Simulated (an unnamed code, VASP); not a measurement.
**Two plane-wave programs on H4WO5**

Contents of INCAR:

```
ALGO = Normal ; EDIFF = 1E-7
ENCUT = 520 ; GGA = PE
GGA_COMPAT = False ; ISIF = 2
ISMEAR = 0 ; LASPH = True
LCHARG = True ; LMAXMIX = 4
LORBIT = 11 ; LORBMOM = True
LREAL = False ; LSORBIT = True
LVHAR = True ; LWAVE = False
MAGMOM = 0 0 0 0 0 0 0 0 0 0 0 0 0 0 0 0 0 0 0 0 0 0 0 0 0 0 0 0 0 0 ; NBANDS = 68
NELM = 150 ; PREC = Accurate
SIGMA = 0.01
```

Contents of KPOINTS:

```
k-points
0
Gamma
  1 1 1
```

The input POSCAR:

```
H4WO5
1.0
   12.6900000000      0.0000000000      0.0000000000
    0.0000000000     13.1000000000      0.0000000000
    0.0000000000      0.0000000000     13.3000000000
W O H
1 5 4
Direct
    0.4606414500      0.4935137400      0.5333120300
    0.4454649300      0.4740610700      0.6615045100
    0.4581450000      0.4836847300      0.3891812000
    0.6100661900      0.4896458000      0.5339172900
    0.4002324700      0.6258206100      0.5301240600
    0.3756296300      0.3719274800      0.5162210500
    0.4304271100      0.4386267200      0.3383458600
    0.6455334900      0.4833435100      0.5981165400
    0.3800803800      0.6563748100      0.5936000000
    0.3546099300      0.3435114500      0.5804917300
```

Input for the unnamed code:

```yaml
crystal:
  lattice:
    - [12.69, 0.0, 0.0]
    - [0.0, 13.1, 0.0]
    - [0.0, 0.0, 13.3]
  atoms:
    - { symbol: W, position: [0.46064145, 0.49351374, 0.53331203] }
    - { symbol: O, position: [0.44546493, 0.47406107, 0.66150451] }
    - { symbol: O, position: [0.458145, 0.48368473, 0.3891812] }
    - { symbol: H, position: [0.43042711, 0.43862672, 0.33834586] }
    - { symbol: O, position: [0.61006619, 0.4896458, 0.53391729] }
    - { symbol: H, position: [0.64553349, 0.48334351, 0.59811654] }
    - { symbol: O, position: [0.40023247, 0.62582061, 0.53012406] }
    - { symbol: H, position: [0.38008038, 0.65637481, 0.5936] }
    - { symbol: O, position: [0.37562963, 0.37192748, 0.51622105] }
    - { symbol: H, position: [0.35460993, 0.34351145, 0.58049173] }
basis:
  ecutwfc: 420
  ecutrho_ratio: 4
kpoints:
  mp_grid: { grid: [1, 1, 1] }
hamiltonian:
  xc: pbe
scf:
  occupations: { method: gaussian, width: 0.01 }
output:
  forces: true
  eigenvalues: true
  populations: true
  write_density: true
  write_potential: true
  elf: true
  volumetric_format: npy
magnetization:
  noncollinear: true
  spin_orbit: true
```

Alike in both runs: task single point; functional PBE; k mesh 1 × 1 × 1; occupations gaussian, width 0.01 eV; non-collinear spin, spin-orbit coupling.

```csv
,VASP,unnamed code
version,VASP 6.6.1,unnamed code
potentials or method,"VASP PAW PBE potentials, release 64 (W_sv, O, H)","plane waves, PAW"
plane-wave cutoff (eV),520,420
valence electrons in the cell,48,48
```

|  | VASP | unnamed code | unnamed code less VASP |
| --- | --- | --- | --- |
| rms of the force components (eV/Å) | 0.211 | 0.136 | -0.0749 |

One of these differences is far larger than is usual between the two programs; its cause wasn't traced. With one functional, cell and mesh, what is left measures potentials, basis and numerics. The unnamed code's warnings: xc potential rough in thin density.

Run times:

- unnamed code: 30 s of wall time on 2 threads of an Arm Neoverse V2, started by `dft run input.yaml --threads 2 --pin off --max-ram 5120MiB --backend cpu --events-out ev --progress --plain --runs-dir out`.

Each time is that of a single run on a shared host, so it is rough. A run may also have computed things that aren't shown. The unnamed code was a development build.
